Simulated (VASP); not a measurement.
A run of VASP 6.6.1 is set up as follows.

File INCAR:

```
ALGO     = Normal         # electronic algorithm
DIPOL    = 0.5 0.5 0.531
EDIFF    = 1E-6           # SCF threshold, eV
ENCUT    = 400            # plane-wave cutoff, eV
GGA      = PE             # functional
GGA_COMPAT= F            
IDIPOL   = 3            
ISIF     = 2              # what is computed and relaxed
ISMEAR   = 0              # smearing method
IVDW     = 12             # dispersion correction
LASPH    = T              # aspherical terms in the spheres
LCHARG   = F              # write CHGCAR
LDIPOL   = T            
LREAL    = F              # projectors in reciprocal space
LWAVE    = F              # write WAVECAR
NBANDS   = 20             # bands
NELM     = 120            # most SCF steps
NELMDL   = -8           
PREC     = Accurate       # precision mode
SIGMA    = 0.05           # smearing width, eV
```

KPOINTS

```
k-points
0
Gamma
  9 9 1
```

Contents of POSCAR:

```
TeWSe
1.0
    3.3961144824      0.0000000000      0.0000000000
   -1.6980572412      2.9411214159      0.0000000000
    0.0000000000      0.0000000000     24.5253017664
W Se Te
1 1 1
Direct
    0.0000000000      0.0000000000      0.5277813649
    0.3333333333      0.6666666667      0.4612644929
    0.3333333333      0.6666666667      0.6044900857
```

Potentials or basis: VASP PAW PBE potentials, release 64 (W_sv, Se, Te).

Launch:

```console
$ cat potpaw_PBE.64/W_sv/POTCAR potpaw_PBE.64/Se/POTCAR potpaw_PBE.64/Te/POTCAR > POTCAR
$ mpirun -np 1 vasp_std > vasp.out
```

(1) Predict the largest force.

(2) Predict the dispersion energy per atom.

(3) Estimate the band gap on the k mesh.

Results:

(1) 0.043 eV/Å.

(2) -0.364 eV.

(3) 1.48 eV.

Caveat: spin-orbit coupling is left out, which moves the levels of the heavy elements.

Cost: the PBE+D3(BJ) single point behind this (3 atoms in its input) took 68 s (wall time) on one MPI rank of Intel Xeon (Emerald Rapids). The host was shared, so the time is rough.
